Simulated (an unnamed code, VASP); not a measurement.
**Two plane-wave programs on BiTe**

INCAR

```
SYSTEM = BiTe
ALGO     = Normal         ! electronic algorithm
EDIFF    = 1E-6           ! SCF threshold, eV
ENCUT    = 520            ! plane-wave cutoff, eV
ISIF     = 2              ! what is computed and relaxed
ISMEAR   = 1              ! smearing method
LASPH    = .True.         ! aspherical terms in the spheres
LCHARG   = .False.        ! write CHGCAR
LREAL    = .False.        ! projectors in reciprocal space
LWAVE    = .False.        ! write WAVECAR
NBANDS   = 18             ! bands
NELM     = 80             ! most SCF steps
PREC     = Accurate       ! precision mode
SIGMA    = 0.15           ! smearing width, eV
```

KPOINTS

```
k-points
0
Gamma
  12 12 12
  0 0 0
```

File POSCAR:

```
BiTe
1.0
    2.4227077728      1.3987509848      3.2177731959
   -2.4227077728      1.3987509848      3.2177731959
    0.0000000000     -2.7975019696      3.2177731959
Bi Te
1 1
Direct
    0.5000000000      0.5000000000      0.5000000000
    0.0000000000      0.0000000000      0.0000000000
```

Input for the unnamed code:

```yaml
crystal:
  lattice:
    - [2.4227077728, 1.3987509848, 3.2177731959]
    - [-2.4227077728, 1.3987509848, 3.2177731959]
    - [0.0, -2.7975019696, 3.2177731959]
  atoms:
    - { symbol: Bi, position: [0.5, 0.5, 0.5] }
    - { symbol: Te, position: [0.0, 0.0, 0.0] }
basis:
  ecutwfc: 420
kpoints:
  mp_grid: { grid: [12, 12, 12] }
hamiltonian:
  xc: lda
scf:
  occupations: { method: methfessel_paxton, width: 0.01 }
  mixing: { preconditioner: local_kerker }
output:
  forces: true
  eigenvalues: true
  stress: true
```

Alike in both runs: task single point; functional LDA; k mesh 12 × 12 × 12; no spin polarisation.

|  | VASP | unnamed code |
| --- | --- | --- |
| version | VASP 6.6.1 | unnamed code |
| potentials or method | VASP PAW LDA potentials, release 64 (Bi_d, Te) | scalar-relativistic, plane waves, PAW |
| plane-wave cutoff (eV) | 520 | 420 |
| occupations | methfessel-paxton of order 1, width 0.15 eV | methfessel-paxton of order 1, width 0.01 eV |
| valence electrons in the cell | 21 | 31 |

The unnamed code gave:

```
gap on the k mesh at the Fermi level (eV)                     : none
pressure (GPa)                                                : -2.6
traceless stress, the component that is largest in VASP (GPa) : 0.63
```

**Question.** What did VASP give for the same quantities?

**Answer.** gap on the k mesh at the Fermi level (eV): none; pressure (GPa): -2.5; traceless stress, the component that is largest in VASP (GPa): 0.59.

LDA's correlation is that of Perdew and Zunger in VASP and of Perdew and Wang (1992) in the unnamed code. A gap of «none» marks a metal or a gap that the smearing closes. VASP's potentials hold 21 valence electrons a cell and the unnamed code's 31, so a difference there can come from the potentials and not from the codes.

Spin-orbit coupling is off throughout.

How long it took:

|  | unnamed code | VASP |
| --- | --- | --- |
| wall time | 6.5 s | not given |
| run on | 1 thread | 1 core |
| processor | not recorded | Intel Xeon Platinum 8259CL (Skylake/Cascade Lake) |
| launch command | `dft run input.yaml --threads 1 --pin off --max-ram 1228MiB --backend cpu --events-out ev --progress --plain --runs-dir out` | `mpirun -np 1 vasp_std > vasp.out` |

Each time is that of a single run on a host shared with other jobs, which can slow it. A run may also have computed things that aren't shown. The unnamed code was a development build.
